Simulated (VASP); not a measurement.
## C: single point with PBEsol+D3(BJ)

C:

```xyz
4
Lattice="-2.4577 0.0000 0.0000 0.0000 0.0000 -3.5295 0.0000 -4.2568 0.0000" Properties=species:S:1:pos:R:3 pbc="T T T"
C    -1.2288   -0.7095    0.0000
C     0.0000   -2.7179    0.0000
C     0.0000   -1.4189    0.0000
C    -1.2288   -3.6673    0.0000
```

This cell differs from its parent crystal: atoms displaced along several vibrational modes.

* Program: VASP 6.6.1
* Task: single point
* Functional: PBEsol
* Dispersion: D3(BJ)
* Potentials or basis: VASP PAW PBE potentials, release 64 (C)
* Cutoff: 600 eV
* k mesh: 18 × 12 × 10
* Occupations: gaussian, width 0.15 eV
* Spin: no spin polarisation
* Dipole correction: no
* Further INCAR settings: ALGO = Normal; EDIFF = 1e-06; NBANDS = 16

* Pressure: 10.1 GPa
* Largest force: 11.474 eV/Å
* Band gap on the k mesh: zero (bands 8 and 9 overlap by 0.76 eV)
* Dispersion energy per atom: -0.103 eV

Forces on the atoms (eV/Å):
```
C     0.000  -3.041   0.000
C     0.000 -11.474   0.000
C     0.000   3.041   0.000
C     0.000  11.474   0.000
```

Stress tensor (GPa, compression positive):
```
 2.55  0.00  0.00
 0.00 28.43  0.00
 0.00  0.00 -0.68
```

Levels at points of the mesh, in eV from the Fermi level:
| k point | band 6 | band 7 | band 8 | band 9 | band 10 | band 11 |
| --- | --- | --- | --- | --- | --- | --- |
| (0.00, 0.00, 0.00) | -4.25 | -0.50 | -0.48 | 1.16 | 3.94 | 6.21 |
| (0.50, 0.00, 0.00) | -8.99 | -2.34 | -2.34 | 4.41 | 4.41 | 8.82 |
| (0.00, 0.50, 0.00) | -4.22 | -1.73 | -0.45 | -0.05 | 6.26 | 7.94 |
| (0.50, 0.50, 0.00) | -8.88 | -3.48 | -3.48 | 3.44 | 3.44 | 9.74 |
| (0.00, 0.00, 0.50) | -5.23 | -4.33 | -2.49 | 5.58 | 5.95 | 6.95 |
| (0.50, 0.00, 0.50) | -6.24 | -2.10 | -2.10 | 3.49 | 3.49 | 6.60 |
| (0.00, 0.50, 0.50) | -5.88 | -5.20 | -2.45 | 6.27 | 7.53 | 8.47 |
| (0.50, 0.50, 0.50) | -6.20 | -3.12 | -3.12 | 1.93 | 1.93 | 6.85 |

It took 4.9 min on 1 thread of AMD EPYC 9755 128-Core Processor, on a shared host, peak memory 0.29 GiB.

Caveat: the cell differs from its parent crystal (atoms displaced along several vibrational modes); the stress differs along the axes, from -1 to 28 GPa; the PAW data sets were made with another functional, which shifts forces and pressure a little.
